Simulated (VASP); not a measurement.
# B16CN16O in VASP: further runs

B16CN16O is run at these levels: PBE; tasks: single point.

Everything below comes from runs of VASP 6.6.1. Logs are shortened: lines on timing, memory, paths and dates and some standing lists are left out, and cuts for length are marked.

### 1 The cell of the first run

The cell holds a slab with vacuum, 34 atoms: a = 10.040 Å, b = 10.040 Å, c = 11.000 Å, α = 90.00°, β = 90.00°, γ = 120.00°.

### 2 Single point, PBE

Input file INCAR:

```
PREC = Accurate
ENCUT = 520
EDIFF = 1E-6
ISMEAR = 0
SIGMA = 0.05
LREAL = Auto
LASPH = T
NELM = 120
ALGO = Normal
ISIF = 2
LWAVE = F
LCHARG = F
GGA = PE
NBANDS = 92
GGA_COMPAT = F
NELMDL = -8
```

Input file KPOINTS:

```
regular mesh
0
Gamma
  1 1 1
```

Input file POSCAR:

```
B16CN16O
1.0
   10.0400000000      0.0000000000      0.0000000000
   -5.0200000000      8.6948950000      0.0000000000
    0.0000000000      0.0000000000     11.0000000000
B N C O
16 16 1 1
Direct
    0.0000164875      0.0003405447      0.0805173636
    0.0000071611      0.2503892226      0.0807893636
   -0.0000080812      0.5003830409      0.0807357273
   -0.0000034101      0.7503477615      0.0805371818
    0.2500052050      0.0003490554      0.0806809091
    0.2500085948      0.2503608152      0.0806870000
    0.2499821133      0.5003660194      0.0807938182
    0.2499824449      0.7503640930      0.0807902727
    0.4999990806      0.0003728625      0.0808318182
    0.5000222763      0.2503650705      0.0806960909
    0.5000286465      0.5003558985      0.0805512727
    0.4999755897      0.7503591475      0.0808135455
    0.7500163863      0.0003985097      0.0808071818
    0.7500105938      0.2503899127      0.0807988182
    0.7500309492      0.5003776354      0.0805660000
    0.7500636468      0.7503221143      0.0804910000
    0.1666791886      0.0837006082      0.0806200909
    0.1666731539      0.3337002920      0.0807661818
    0.1666724444      0.5837006657      0.0807915455
    0.1666733161      0.8336986243      0.0806702727
    0.4166755176      0.0836978480      0.0807536364
    0.4166729679      0.3336945415      0.0806425455
    0.4166759572      0.5837003207      0.0808032727
    0.4166751860      0.8336997744      0.0808609091
    0.6666735985      0.0836981930      0.0808648182
    0.6666747055      0.3337004070      0.0806956364
    0.6666645602      0.5836892797      0.0802690909
    0.6666838018      0.8336901136      0.0809333636
    0.9166731960      0.0836973880      0.0807856364
    0.9166726447      0.3337008670      0.0807961818
    0.9166737772      0.5836997457      0.0805266364
    0.9166863221      0.8337098953      0.0801920000
    0.7412605436      0.7606348323      0.4154008182
    0.6813195106      0.8115149177      0.4698128182
```

Potentials or basis: VASP PAW PBE potentials, release 64 (B, N, C, O).

Command:

```bash
$ cat potpaw_PBE.64/B/POTCAR potpaw_PBE.64/N/POTCAR potpaw_PBE.64/C/POTCAR potpaw_PBE.64/O/POTCAR > POTCAR
$ mpirun -np 1 vasp_gam > vasp.out
```

OUTCAR:

```text
PREC = Accurate
   ENCUT = 520
   EDIFF = 1E-6
   ISMEAR = 0
   LREAL = Auto
   LASPH = T
   NELM = 120
   ISIF = 2
   GGA = PE
   NELMDL = -8

 ion  position               nearest neighbor table
   1  0.000  0.000  0.081-  32 1.45  17 1.45  29 1.45
   2  0.000  0.250  0.081-  30 1.45  18 1.45  29 1.45
   3  1.000  0.500  0.081-  31 1.45  19 1.45  30 1.45
   4  1.000  0.750  0.081-  31 1.45  32 1.45  20 1.45
   5  0.250  0.000  0.081-  20 1.45  21 1.45  17 1.45
   6  0.250  0.250  0.081-  17 1.45  22 1.45  18 1.45
[... 24 lines left out ...]
  31  0.917  0.584  0.081-   3 1.45  15 1.45   4 1.45
  32  0.917  0.834  0.080-  16 1.45   1 1.45   4 1.45
  33  0.741  0.761  0.415-  34 1.14
  34  0.681  0.812  0.470-  33 1.14

  LATTYP: Found a hexagonal cell.
 ALAT       =    10.0400000000
 C/A-ratio  =     1.0956175299

  Lattice vectors:

 A1 = (  10.0400000000,   0.0000000000,   0.0000000000)
 A2 = (  -5.0200000000,   8.6948950000,   0.0000000000)
 A3 = (   0.0000000000,   0.0000000000,  11.0000000000)

Analysis of symmetry for initial positions (statically):
=====================================================================
 Subroutine PRICEL returns:
 Original cell was already a primitive cell.

 Routine SETGRP: Setting up the symmetry group for a
 hexagonal supercell.

 Subroutine GETGRP returns: Found  1 space group operations
 (whereof  1 operations were pure point group operations)
 out of a pool of 24 trial point group operations.

The static configuration has the point symmetry C_1 .

Analysis of symmetry for dynamics (positions and initial velocities):
=====================================================================
 Subroutine PRICEL returns:
 Original cell was already a primitive cell.

 Routine SETGRP: Setting up the symmetry group for a
 hexagonal supercell.

 Subroutine GETGRP returns: Found  1 space group operations
 (whereof  1 operations were pure point group operations)
 out of a pool of 24 trial point group operations.

The dynamic configuration has the point symmetry C_1 .

 Subroutine INISYM returns: Found  1 space group operations
 (whereof  1 operations are pure point group operations),
 and found     1 'primitive' translations

----------------------------------------------------------------------------------------

                                     Primitive cell

  volume of cell :     960.2642

  direct lattice vectors                    reciprocal lattice vectors
    10.040000000  0.000000000  0.000000000     0.099601594  0.057505007  0.000000000
    -5.020000000  8.694895000  0.000000000     0.000000000  0.115010014  0.000000000
     0.000000000  0.000000000 11.000000000     0.000000000  0.000000000  0.090909091

  length of vectors
    10.040000000 10.039999953 11.000000000     0.115010014  0.115010014  0.090909091

  position of ions in fractional coordinates (direct lattice)
     0.000016487  0.000340545  0.080517364
     0.000007161  0.250389223  0.080789364
     0.999991919  0.500383041  0.080735727
     0.999996590  0.750347762  0.080537182
     0.250005205  0.000349055  0.080680909
     0.250008595  0.250360815  0.080687000
[... 26 lines left out ...]
     0.741260544  0.760634832  0.415400818
     0.681319511  0.811514918  0.469812818

  ion indices of the primitive-cell ions
   primitive index   ion index
                 1           1
                 2           2
                 3           3
                 4           4
                 5           5
                 6           6
[... 26 lines left out ...]
                33          33
                34          34

----------------------------------------------------------------------------------------

 KPOINTS: regular mesh

Automatic generation of k-mesh.
 Grid dimensions read from file:
 generate k-points for:    1    1    1

 Generating k-lattice:

  Cartesian coordinates                     Fractional coordinates (reciprocal lattice)
     0.099601594  0.057505007  0.000000000     1.000000000  0.000000000  0.000000000
     0.000000000  0.115010014  0.000000000     0.000000000  1.000000000  0.000000000
     0.000000000  0.000000000  0.090909091     0.000000000  0.000000000  1.000000000

  Length of vectors
     0.115010014  0.115010014  0.090909091

  Shift w.r.t. Gamma in fractional coordinates (k-lattice)
     0.000000000  0.000000000  0.000000000

 Subroutine IBZKPT returns following result:
 ===========================================

 Found      1 irreducible k-points:

 Following reciprocal coordinates:
            Coordinates               Weight
  0.000000  0.000000  0.000000      1.000000
   k-points           NKPTS =      1   k-points in BZ     NKDIM =      1   number of bands    NBANDS=     92
   number of dos      NEDOS =    301   number of ions     NIONS =     34
   total plane-waves  NPLWV = 537600
   dimension x,y,z NGX =    80 NGY =   80 NGZ =   84
   dimension x,y,z NGXF=   160 NGYF=  160 NGZF=  168
   ions per type =              16  16   1   1
   NGX,Y,Z   is equivalent  to a cutoff of  13.25, 13.25, 12.70 a.u.
   NGXF,Y,Z  is equivalent  to a cutoff of  26.49, 26.49, 25.39 a.u.
 SYSTEM =  unknown system
   PREC   = accura    normal or accurate (medium, high low for compatibility)
   ISTART =      0    job   : 0-new  1-cont  2-samecut
   ICHARG =      2    charge: 1-file 2-atom 10-const
   ISPIN  =      1    spin polarized calculation?
   LNONCOLLINEAR =      F non collinear calculations
   LSORBIT =      F    spin-orbit coupling
   LASPH  =      T    aspherical Exc in radial PAW
   ENCUT  =  520.0 eV  38.22 Ry    6.18 a.u.  18.67 18.67 20.45*2*pi/ulx,y,z
   NELM   =    120;   NELMIN=  2; NELMDL= -8     # of ELM steps
   EDIFF  = 0.1E-05   stopping-criterion for ELM
   LREAL  =      T    real-space projection
   EDIFFG = 0.1E-04   stopping-criterion for IOM
   NSW    =      0    number of steps for IOM
   IBRION =     -1    ionic relax: 0-MD 1-quasi-New 2-CG
   NFREE  =      0    steps in history (QN), initial steepest desc. (CG)
   ISIF   =      2    stress and relaxation
   ISYM   =      2    0-nonsym 1-usesym 2-fastsym
   POTIM  = 0.5000    time-step for ionic-motion
   TEBEG  =    0.0;   TEEND  =   0.0 temperature during run
   PSTRESS=    0.0 pullay stress
   NELECT =     138.0000    total number of electrons
   NUPDOWN=      -1.0000    fix difference up-down
   EMIN   =  10.00;   EMAX   =-10.00  energy-range for DOS
   EFERMI =   0.00;   METHOD = LEGACY
   ISMEAR =     0;   SIGMA  =   0.05  broadening in eV -4-tet -1-fermi 0-gaus
   EFERMI_NEDOS =   21; number of points for ismear=-14 and -15
   IALGO  =     38    algorithm
   IMIX   =      4    mixing-type and parameters
     AMIX     =   0.40;   BMIX     =  1.00
     AMIX_MAG =   1.60;   BMIX_MAG =  1.00
  volume/ion in A,a.u.               =      28.24       190.59
  Fermi-wavevector in a.u.,A,eV,Ry     =   0.857507  1.620453 10.004609  0.735318
  Thomas-Fermi vector in A             =   1.974571
   LORBIT       =      0    0 simple, 1 ext, 2 COOP (PROOUT), +10 PAW based schemes
   GGA     = PE    functional components
   LHFCALC =     F    Hartree Fock is set to
   AEXX    =    0.0000 exact exchange contribution
   IVDW    =     0    specifies the selected vdW correction
   LEPSILON=     F    determine dielectric tensor
   LRPA    =     F    only Hartree local field effects (RPA)
 non-spin polarized calculation
 Gauss-broadening in eV      SIGMA  =   0.05
  energy-cutoff  :      520.00
  volume of cell :      960.26
 maximum number of plane-waves:     12900
 NGX is ok and might be reduce to    80
   NGX = 37   NGY = 37   NGZ = 41

 number of electron     138.0000012 magnetization

 Free energy of the ion-electron system (eV)
  ---------------------------------------------------
  ext. energy  EPLUGINS =         0.00000000
  ---------------------------------------------------
  free energy    TOTEN  =      -296.13882269 eV

  energy without entropy =     -296.13882269  energy(sigma->0) =     -296.13882269

 E-fermi :  -3.7818     XC(G=0):  -4.1967

 val. band max:       -4.1046307397   @ k =   0.0000   0.0000   0.0000
 cond. band min:       0.4948812475   @ k =   0.0000   0.0000   0.0000
 fundamental gap:      4.5995119872
 Fermi energy:        -3.7818140123

 k-point     1 :       0.0000    0.0000    0.0000
  band No.  band energies     occupation
      1     -26.7802      2.00000
      2     -20.8308      2.00000
      3     -19.6874      2.00000
      4     -19.6867      2.00000
      5     -19.6855      2.00000
      6     -19.6831      2.00000
[... 73 lines left out ...]
     80       2.5149      0.00000
     81       2.5211      0.00000
 [bands above 81 left out]

------------------------ aborting loop because EDIFF is reached ----------------------------------------

  FORCE on cell =-STRESS in cart. coord.  units (eV):
  Direction    XX          YY          ZZ          XY          YZ          ZX
  --------------------------------------------------------------------------------------
  -------------------------------------------------------------------------------------
  Total        2.0837869      1.6379622     -0.0541409     -0.3113033      0.2185523     -0.4212296
  in kB        3.4767474      2.7328998     -0.0903327     -0.5194020      0.3646492     -0.7028113
  external PRESSURE =       2.0397715 kB  Pullay stress =       0.0000000 kB

 VOLUME and BASIS-vectors are now :
 -----------------------------------------------------------------------------
  energy-cutoff  :      520.00
  volume of cell :      960.26
      direct lattice vectors                 reciprocal lattice vectors
    10.040000000  0.000000000  0.000000000     0.099601594  0.057505007  0.000000000
    -5.020000000  8.694895000  0.000000000     0.000000000  0.115010014  0.000000000
     0.000000000  0.000000000 11.000000000     0.000000000  0.000000000  0.090909091

 POSITION                                       TOTAL-FORCE (eV/Angst)
 -----------------------------------------------------------------------------------
     -0.00154      0.00296      0.88569        -0.001456     -0.006797      0.000374
     -1.25688      2.17711      0.88868         0.001478     -0.004733      0.000738
      7.52800      4.35078      0.88809        -0.000931     -0.000032      0.000399
      6.27322      6.52419      0.88591        -0.006384      0.001745     -0.000080
      2.50830      0.00304      0.88749        -0.000912     -0.000844      0.000193
      1.25327      2.17686      0.88756         0.001928     -0.001340      0.000241
[... 26 lines left out ...]
      3.62387      6.61364      4.56941         0.706431     -0.367666     -0.496824
      2.76664      7.05604      5.16794        -0.713754      0.369034      0.495667
 -----------------------------------------------------------------------------------
    total drift:                                0.010741     -0.024260      0.020459

  FREE ENERGIE OF THE ION-ELECTRON SYSTEM (eV)
  ---------------------------------------------------
  free  energy   TOTEN  =      -296.1388226927 eV

  energy  without entropy=     -296.1388226927  energy(sigma->0) =     -296.13882269
```

Run time: 3.6 min. Hardware: 1 thread of AMD EPYC 7R43 (Zen 3), shared host; peak memory 0.96 GiB.

What came out:

| Property | Result |
| --- | --- |
| Free energy | -296.1388 eV |
| Largest force | 0.944 eV/Å |
| Band gap on the k mesh | 4.60 eV |

Forces in eV/Å, atoms in the order of the input:
```
B   -0.001 -0.007  0.000
B    0.001 -0.005  0.001
B   -0.001  0.000  0.000
B   -0.006  0.002  0.000
B   -0.001 -0.001  0.000
B    0.002 -0.001  0.000
B    0.005  0.000  0.001
B    0.003  0.000  0.001
B    0.003 -0.002  0.001
B    0.000  0.001  0.000
B    0.005  0.004  0.000
B    0.008  0.001  0.002
B    0.002 -0.008  0.002
B    0.000 -0.003  0.001
B   -0.006  0.004  0.000
B   -0.004  0.001  0.004
N    0.001  0.002  0.000
N   -0.001  0.001  0.000
N   -0.001  0.001  0.000
N    0.001  0.001  0.000
N    0.000  0.001  0.000
N   -0.001 -0.001  0.000
N   -0.004 -0.001  0.000
N   -0.003  0.001 -0.001
N   -0.002  0.004 -0.001
N    0.001 -0.001  0.000
N    0.002 -0.003 -0.002
N   -0.002  0.002 -0.001
N    0.000  0.005  0.000
N    0.000  0.002  0.000
N    0.003 -0.001 -0.001
N    0.004  0.001 -0.002
C    0.706 -0.368 -0.497
O   -0.714  0.369  0.496
```

Caveat: the k points lie up to 0.72 Å⁻¹ apart; there is no dipole correction, which matters where the two faces differ.

### 3 Single point, PBE

Input file INCAR:

```
SYSTEM = B16CN16O
ALGO = Normal ; EDIFF = 1E-6
ENCUT = 520 ; GGA = PE
GGA_COMPAT = .FALSE. ; ISIF = 2
ISMEAR = 0 ; LASPH = .TRUE.
LCHARG = .FALSE. ; LREAL = Auto
LWAVE = .FALSE. ; NBANDS = 92
NELM = 120 ; NELMDL = -8
PREC = Accurate ; SIGMA = 0.05
```

Input file KPOINTS:

```
k-points
0
G
  1 1 1
  0 0 0
```

Input file POSCAR:

```
B16CN16O
1.0
   10.0400000000      0.0000000000      0.0000000000
   -5.0200000000      8.6948950000      0.0000000000
    0.0000000000      0.0000000000     11.0000000000
B N C O
16 16 1 1
Direct
    0.0000163863      0.0003985097      0.0808071818
    0.0000105938      0.2503899127      0.0807988182
    0.0000309492      0.5003776354      0.0805660000
    0.0000636468      0.7503221143      0.0804910000
    0.2500164875      0.0003405447      0.0805173636
    0.2500071611      0.2503892226      0.0807893636
    0.2499919188      0.5003830409      0.0807357273
    0.2499965899      0.7503477615      0.0805371818
    0.5000052050      0.0003490554      0.0806809091
    0.5000085948      0.2503608152      0.0806870000
    0.4999821133      0.5003660194      0.0807938182
    0.4999824449      0.7503640930      0.0807902727
    0.7499990806      0.0003728625      0.0808318182
    0.7500222763      0.2503650705      0.0806960909
    0.7500286465      0.5003558985      0.0805512727
    0.7499755897      0.7503591475      0.0808135455
    0.1666731960      0.0836973880      0.0807856364
    0.1666726447      0.3337008670      0.0807961818
    0.1666737772      0.5836997457      0.0805266364
    0.1666863221      0.8337098953      0.0801920000
    0.4166791886      0.0837006082      0.0806200909
    0.4166731539      0.3337002920      0.0807661818
    0.4166724444      0.5837006657      0.0807915455
    0.4166733161      0.8336986243      0.0806702727
    0.6666755176      0.0836978480      0.0807536364
    0.6666729679      0.3336945415      0.0806425455
    0.6666759572      0.5837003207      0.0808032727
    0.6666751860      0.8336997744      0.0808609091
    0.9166735985      0.0836981930      0.0808648182
    0.9166747055      0.3337004070      0.0806956364
    0.9166645602      0.5836892797      0.0802690909
    0.9166838018      0.8336901136      0.0809333636
    0.9912605436      0.7606348323      0.4154008182
    0.9313195106      0.8115149177      0.4698128182
```

Potentials or basis: VASP PAW PBE potentials, release 64 (B, N, C, O).

Command:

```bash
$ cat potpaw_PBE.64/B/POTCAR potpaw_PBE.64/N/POTCAR potpaw_PBE.64/C/POTCAR potpaw_PBE.64/O/POTCAR > POTCAR
$ mpirun -np 1 vasp_gam > vasp.out
```

It took 6 min on 1 thread of Intel Xeon (Emerald Rapids), shared host; peak memory 1 GiB.

It converged, with:

```
Free energy            : -296.1388 eV
Largest force          : 0.944 eV/Å
Band gap on the k mesh : 4.60 eV
```

Forces on the atoms (eV/Å):
```
B    0.002 -0.008  0.002
B    0.000 -0.003  0.001
B   -0.006  0.004  0.000
B   -0.004  0.001  0.004
B   -0.001 -0.007  0.000
B    0.001 -0.005  0.001
B   -0.001  0.000  0.000
B   -0.006  0.002  0.000
B   -0.001 -0.001  0.000
B    0.002 -0.001  0.000
B    0.005  0.000  0.001
B    0.003  0.000  0.001
B    0.003 -0.002  0.001
B    0.000  0.001  0.000
B    0.005  0.004  0.000
B    0.008  0.001  0.002
N    0.000  0.005  0.000
N    0.000  0.002  0.000
N    0.003 -0.001 -0.001
N    0.004  0.001 -0.002
N    0.001  0.002  0.000
N   -0.001  0.001  0.000
N   -0.001  0.001  0.000
N    0.001  0.001  0.000
N    0.000  0.001  0.000
N   -0.001 -0.001  0.000
N   -0.004 -0.001  0.000
N   -0.003  0.001 -0.001
N   -0.002  0.004 -0.001
N    0.001 -0.001  0.000
N    0.002 -0.003 -0.002
N   -0.002  0.002 -0.001
C    0.706 -0.368 -0.497
O   -0.714  0.369  0.496
```

Levels at points of the mesh, in eV from the valence-band top:
```
           k point  band 66  band 67  band 68  band 69  band 70  band 71  band 72  band 73
(0.00, 0.00, 0.00)    -0.21     0.00     0.00     0.00     4.60     4.60     5.50     5.69
```

Caveat: the k points lie up to 0.72 Å⁻¹ apart; there is no dipole correction, which matters where the two faces differ.

[end of part 1 of 2]
